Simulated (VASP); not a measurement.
# CaF2 (Fm-3m) in VASP: a series of runs

Runs on CaF2. Level: PBE. Tasks: single point.

Everything below comes from runs of VASP 6.6.1. Logs are shortened: lines on timing, memory, paths and dates and some standing lists are left out, and cuts for length are marked.

### Step 1. The cell of the first run

It takes space group Fm-3m (No. 225, cubic). The conventional cell has a = 5.350 Å, b = 5.350 Å, c = 5.350 Å, α = 90.00°, β = 90.00°, γ = 90.00°. Within 3.1 Å of Ca (site symmetry m-3m) lie 8 F at 2.32 Å. F (site symmetry -43m) has 4 Ca at 2.32 Å and 6 F at 2.68 Å within 3.1 Å.

### Step 2. Single point, PBE

The input, INCAR:

```
ALGO     = Normal         # electronic algorithm
EDIFF    = 1E-6           # SCF threshold, eV
ENCUT    = 600            # plane-wave cutoff, eV
GGA      = PE             # functional
GGA_COMPAT= False        
ISIF     = 2              # what is computed and relaxed
ISMEAR   = 0              # smearing method
LASPH    = True           # aspherical terms in the spheres
LCHARG   = True           # write CHGCAR
LELF     = True           # ELF
LREAL    = False          # projectors in reciprocal space
LVHAR    = True         
LWAVE    = False          # write WAVECAR
NBANDS   = 19             # bands
NELM     = 120            # most SCF steps
PREC     = Accurate       # precision mode
SIGMA    = 0.01           # smearing width, eV
```

The input, KPOINTS:

```
k-points
0
Gamma
  6 6 6
```

The input, POSCAR:

```
CaF2
1.0
    0.0000000000      2.6752496629      2.6752496629
    2.6752496629      0.0000000000      2.6752496629
    2.6752496629      2.6752496629      0.0000000000
Ca F
1 2
Direct
    0.0000000000      0.0000000000      0.0000000000
    0.2500000000      0.2500000000      0.2500000000
    0.7500000000      0.7500000000      0.7500000000
```

Potentials or basis: VASP PAW PBE potentials, release 64 (Ca_sv, F).

Run with:

```console
$ cat potpaw_PBE.64/Ca_sv/POTCAR potpaw_PBE.64/F/POTCAR > POTCAR
$ mpirun -np 1 vasp_std > vasp.out
```

OUTCAR:

```text
EDIFF = 1E-6
   ENCUT = 600
   GGA = PE
   ISIF = 2
   ISMEAR = 0
   LASPH = True
   LREAL = False
   NELM = 120
   PREC = Accurate

 ion  position               nearest neighbor table
   1  0.000  0.000  0.000-   3 2.32   3 2.32   3 2.32   2 2.32   3 2.32   2 2.32   2 2.32   2 2.32

   2  0.250  0.250  0.250-   1 2.32   1 2.32   1 2.32   1 2.32
   3  0.750  0.750  0.750-   1 2.32   1 2.32   1 2.32   1 2.32

  LATTYP: Found a face centered cubic cell.
 ALAT       =     5.3504993258

  Lattice vectors:

 A1 = (   0.0000000000,   2.6752496629,   2.6752496629)
 A2 = (   2.6752496629,   0.0000000000,   2.6752496629)
 A3 = (   2.6752496629,   2.6752496629,   0.0000000000)

Analysis of symmetry for initial positions (statically):
=====================================================================
 Subroutine PRICEL returns:
 Original cell was already a primitive cell.

 Routine SETGRP: Setting up the symmetry group for a
 face centered cubic supercell.

 Subroutine GETGRP returns: Found 48 space group operations
 (whereof 48 operations were pure point group operations)
 out of a pool of 48 trial point group operations.

The static configuration has the point symmetry O_h .

Analysis of symmetry for dynamics (positions and initial velocities):
=====================================================================
 Subroutine PRICEL returns:
 Original cell was already a primitive cell.

 Routine SETGRP: Setting up the symmetry group for a
 face centered cubic supercell.

 Subroutine GETGRP returns: Found 48 space group operations
 (whereof 48 operations were pure point group operations)
 out of a pool of 48 trial point group operations.

The dynamic configuration has the point symmetry O_h .

 Subroutine INISYM returns: Found 48 space group operations
 (whereof 48 operations are pure point group operations),
 and found     1 'primitive' translations

----------------------------------------------------------------------------------------

                                     Primitive cell

  volume of cell :      38.2933

  direct lattice vectors                    reciprocal lattice vectors
     0.000000000  2.675249663  2.675249663    -0.186898444  0.186898444  0.186898444
     2.675249663  0.000000000  2.675249663     0.186898444 -0.186898444  0.186898444
     2.675249663  2.675249663  0.000000000     0.186898444  0.186898444 -0.186898444

  length of vectors
     3.783374356  3.783374356  3.783374356     0.323717601  0.323717601  0.323717601

  position of ions in fractional coordinates (direct lattice)
     0.000000000  0.000000000  0.000000000
     0.250000000  0.250000000  0.250000000
     0.750000000  0.750000000  0.750000000

  ion indices of the primitive-cell ions
   primitive index   ion index
                 1           1
                 2           2
                 3           3

----------------------------------------------------------------------------------------

 KPOINTS: k-points

Automatic generation of k-mesh.
 Grid dimensions read from file:
 generate k-points for:    6    6    6

 Generating k-lattice:

  Cartesian coordinates                     Fractional coordinates (reciprocal lattice)
    -0.031149741  0.031149741  0.031149741     0.166666667  0.000000000  0.000000000
     0.031149741 -0.031149741  0.031149741     0.000000000  0.166666667  0.000000000
     0.031149741  0.031149741 -0.031149741     0.000000000  0.000000000  0.166666667

  Length of vectors
     0.053952934  0.053952934  0.053952934

  Shift w.r.t. Gamma in fractional coordinates (k-lattice)
     0.000000000  0.000000000  0.000000000

 Subroutine IBZKPT returns following result:
 ===========================================

 Found     16 irreducible k-points:

 Following reciprocal coordinates:
            Coordinates               Weight
  0.000000  0.000000  0.000000      1.000000
  0.166667  0.000000  0.000000      8.000000
  0.333333  0.000000  0.000000      8.000000
  0.500000  0.000000  0.000000      4.000000
  0.166667  0.166667  0.000000      6.000000
  0.333333  0.166667  0.000000     24.000000
[... 8 lines left out ...]
 -0.333333  0.333333  0.166667     24.000000
 -0.333333  0.500000  0.166667     12.000000
   k-points           NKPTS =     16   k-points in BZ     NKDIM =     16   number of bands    NBANDS=     19
   number of dos      NEDOS =    301   number of ions     NIONS =      3
   total plane-waves  NPLWV =  27000
   dimension x,y,z NGX =    30 NGY =   30 NGZ =   30
   dimension x,y,z NGXF=    60 NGYF=   60 NGZF=   60
   ions per type =               1   2
   NGX,Y,Z   is equivalent  to a cutoff of  13.18, 13.18, 13.18 a.u.
   NGXF,Y,Z  is equivalent  to a cutoff of  26.36, 26.36, 26.36 a.u.
 SYSTEM =  unknown system
   PREC   = accura    normal or accurate (medium, high low for compatibility)
   ISTART =      0    job   : 0-new  1-cont  2-samecut
   ICHARG =      2    charge: 1-file 2-atom 10-const
   ISPIN  =      1    spin polarized calculation?
   LNONCOLLINEAR =      F non collinear calculations
   LSORBIT =      F    spin-orbit coupling
   LASPH  =      T    aspherical Exc in radial PAW
   ENCUT  =  600.0 eV  44.10 Ry    6.64 a.u.   7.56  7.56  7.56*2*pi/ulx,y,z
   NELM   =    120;   NELMIN=  2; NELMDL= -5     # of ELM steps
   EDIFF  = 0.1E-05   stopping-criterion for ELM
   LREAL  =      F    real-space projection
   EDIFFG = 0.1E-04   stopping-criterion for IOM
   NSW    =      0    number of steps for IOM
   IBRION =     -1    ionic relax: 0-MD 1-quasi-New 2-CG
   NFREE  =      0    steps in history (QN), initial steepest desc. (CG)
   ISIF   =      2    stress and relaxation
   ISYM   =      2    0-nonsym 1-usesym 2-fastsym
   POTIM  = 0.5000    time-step for ionic-motion
   TEBEG  =    0.0;   TEEND  =   0.0 temperature during run
   PSTRESS=    0.0 pullay stress
   NELECT =      24.0000    total number of electrons
   NUPDOWN=      -1.0000    fix difference up-down
   EMIN   =  10.00;   EMAX   =-10.00  energy-range for DOS
   EFERMI =   0.00;   METHOD = LEGACY
   ISMEAR =     0;   SIGMA  =   0.01  broadening in eV -4-tet -1-fermi 0-gaus
   EFERMI_NEDOS =   21; number of points for ismear=-14 and -15
   IALGO  =     38    algorithm
   IMIX   =      4    mixing-type and parameters
     AMIX     =   0.40;   BMIX     =  1.00
     AMIX_MAG =   1.60;   BMIX_MAG =  1.00
  volume/ion in A,a.u.               =      12.76        86.14
  Fermi-wavevector in a.u.,A,eV,Ry     =   1.400998  2.647503 26.705462  1.962796
  Thomas-Fermi vector in A             =   2.523903
   LORBIT       =      0    0 simple, 1 ext, 2 COOP (PROOUT), +10 PAW based schemes
   GGA     = PE    functional components
   LHFCALC =     F    Hartree Fock is set to
   AEXX    =    0.0000 exact exchange contribution
   IVDW    =     0    specifies the selected vdW correction
   LEPSILON=     F    determine dielectric tensor
   LRPA    =     F    only Hartree local field effects (RPA)
 non-spin polarized calculation
 Gauss-broadening in eV      SIGMA  =   0.01
  energy-cutoff  :      600.00
  volume of cell :       38.29
 maximum number of plane-waves:      1303
   NGX = 15   NGY = 15   NGZ = 15

 number of electron      23.9999990 magnetization

 Free energy of the ion-electron system (eV)
  ---------------------------------------------------
  ext. energy  EPLUGINS =         0.00000000
  ---------------------------------------------------
  free energy    TOTEN  =       -17.24487050 eV

  energy without entropy =      -17.24487050  energy(sigma->0) =      -17.24487050

 E-fermi :  -0.5389     XC(G=0):  -9.9428

 val. band max:       -0.6272015898   @ k =   0.5000   0.5000   0.0000
 cond. band min:       7.0280539489   @ k =   0.0000   0.0000   0.0000
 fundamental gap:      7.6552555388
 Fermi energy:        -0.5388800022

 k-point     1 :       0.0000    0.0000    0.0000
  band No.  band energies     occupation
      1     -36.3596      2.00000
      2     -20.7181      2.00000
      3     -19.8490      2.00000
      4     -17.2968      2.00000
      5     -17.2968      2.00000
      6     -17.2968      2.00000
[... 11 lines left out ...]
     18      11.0971      0.00000
     19      16.8461      0.00000

 k-point     2 :       0.1667    0.0000    0.0000
  band No.  band energies     occupation
      1     -36.3478      2.00000
      2     -20.7910      2.00000
      3     -19.9334      2.00000
      4     -17.3106      2.00000
      5     -17.3106      2.00000
      6     -17.1655      2.00000
[... 11 lines left out ...]
     18      11.0162      0.00000
     19      15.7264      0.00000

 k-point     3 :       0.3333    0.0000    0.0000
  band No.  band energies     occupation
      1     -36.3242      2.00000
      2     -20.8693      2.00000
      3     -20.1753      2.00000
      4     -17.3378      2.00000
      5     -17.3378      2.00000
      6     -16.8857      2.00000
[... 11 lines left out ...]
     18      10.8568      0.00000
     19      14.2148      0.00000

 k-point     4 :       0.5000    0.0000    0.0000
  band No.  band energies     occupation
      1     -36.3123      2.00000
      2     -20.8665      2.00000
      3     -20.3378      2.00000
      4     -17.3513      2.00000
      5     -17.3513      2.00000
      6     -16.7409      2.00000
[... 11 lines left out ...]
     18      10.7789      0.00000
     19      13.8280      0.00000

 k-point     5 :       0.1667    0.1667    0.0000
  band No.  band energies     occupation
      1     -36.3439      2.00000
      2     -20.8260      2.00000
      3     -19.9409      2.00000
      4     -17.3312      2.00000
      5     -17.3312      2.00000
      6     -17.0991      2.00000
[... 11 lines left out ...]
     18      10.9638      0.00000
     19      16.4174      0.00000

 k-point     6 :       0.3333    0.1667    0.0000
  band No.  band energies     occupation
      1     -36.3242      2.00000
      2     -20.9019      2.00000
      3     -20.1277      2.00000
      4     -17.3619      2.00000
      5     -17.3019      2.00000
      6     -16.9134      2.00000
[... 11 lines left out ...]
     18      11.0126      0.00000
     19      15.1975      0.00000

 k-point     7 :       0.5000    0.1667    0.0000
  band No.  band energies     occupation
      1     -36.3084      2.00000
      2     -20.8482      2.00000
      3     -20.4160      2.00000
      4     -17.3720      2.00000
      5     -17.2240      2.00000
      6     -16.8012      2.00000
[... 11 lines left out ...]
     18      11.7040      0.00000
     19      14.1944      0.00000

 k-point     8 :      -0.3333    0.1667    0.0000
  band No.  band energies     occupation
      1     -36.3123      2.00000
      2     -20.8355      2.00000
      3     -20.3843      2.00000
      4     -17.3517      2.00000
      5     -17.2039      2.00000
      6     -16.8728      2.00000
[... 80 lines left out ...]
 k-point    12 :      -0.3333    0.3333    0.0000
  band No.  band energies     occupation
      1     -36.3005      2.00000
      2     -20.7456      2.00000
      3     -20.6298      2.00000
      4     -17.3893      2.00000
      5     -17.0673      2.00000
      6     -16.8548      2.00000
[... 11 lines left out ...]
     18      13.2175      0.00000
     19      15.3026      0.00000

 k-point    13 :       0.5000    0.5000    0.0000
  band No.  band energies     occupation
      1     -36.2967      2.00000
      2     -21.0985      2.00000
      3     -20.2025      2.00000
      4     -17.4333      2.00000
      5     -17.4333      2.00000
      6     -16.5328      2.00000
[... 11 lines left out ...]
     18      13.3165      0.00000
     19      14.8231      0.00000

 k-point    14 :       0.5000    0.3333    0.1667
  band No.  band energies     occupation
      1     -36.3084      2.00000
      2     -20.8961      2.00000
      3     -20.3548      2.00000
      4     -17.3889      2.00000
      5     -17.1887      2.00000
      6     -16.8335      2.00000
[... 11 lines left out ...]
     18      11.8687      0.00000
     19      15.3368      0.00000

 k-point    15 :      -0.3333    0.3333    0.1667
  band No.  band energies     occupation
      1     -36.3005      2.00000
      2     -20.7505      2.00000
      3     -20.6243      2.00000
      4     -17.4078      2.00000
      5     -17.0215      2.00000
      6     -16.8827      2.00000
[... 11 lines left out ...]
     18      13.1187      0.00000
     19      14.7227      0.00000

 k-point    16 :      -0.3333    0.5000    0.1667
  band No.  band energies     occupation
      1     -36.2966      2.00000
      2     -20.9138      2.00000
      3     -20.4768      2.00000
      4     -17.4360      2.00000
      5     -17.1559      2.00000
      6     -16.7166      2.00000
[... 11 lines left out ...]
     18      14.4189      0.00000
     19      14.6472      0.00000

------------------------ aborting loop because EDIFF is reached ----------------------------------------

  FORCE on cell =-STRESS in cart. coord.  units (eV):
  Direction    XX          YY          ZZ          XY          YZ          ZX
  --------------------------------------------------------------------------------------
  -------------------------------------------------------------------------------------
  Total        2.0862462      2.0862462      2.0862462      0.0000000      0.0000000      0.0000000
  in kB       87.2877291     87.2877291     87.2877291      0.0000000      0.0000000      0.0000000
  external PRESSURE =      87.2877291 kB  Pullay stress =       0.0000000 kB

 VOLUME and BASIS-vectors are now :
 -----------------------------------------------------------------------------
  energy-cutoff  :      600.00
  volume of cell :       38.29
      direct lattice vectors                 reciprocal lattice vectors
     0.000000000  2.675249663  2.675249663    -0.186898444  0.186898444  0.186898444
     2.675249663  0.000000000  2.675249663     0.186898444 -0.186898444  0.186898444
     2.675249663  2.675249663  0.000000000     0.186898444  0.186898444 -0.186898444

 POSITION                                       TOTAL-FORCE (eV/Angst)
 -----------------------------------------------------------------------------------
      0.00000      0.00000      0.00000         0.000000      0.000000      0.000000
      1.33762      1.33762      1.33762         0.000000      0.000000      0.000000
      4.01287      4.01287      4.01287        -0.000000     -0.000000     -0.000000
 -----------------------------------------------------------------------------------
    total drift:                                0.000000     -0.000000      0.000000

  FREE ENERGIE OF THE ION-ELECTRON SYSTEM (eV)
  ---------------------------------------------------
  free  energy   TOTEN  =       -17.2448704972 eV

  energy  without entropy=      -17.2448704972  energy(sigma->0) =      -17.24487050
```

Wall time 22 s (1 thread of Intel Xeon 8259CL, shared host); peak memory 0.17 GiB.

Results:

```yaml
Free_energy: -17.2449 eV
Pressure: 8.7 GPa
Band_gap_on_the_k_mesh: 7.66 eV (least direct gap 7.92 eV)
```

Caveat: the cell stands under pressure.

[end of part 1 of 3]
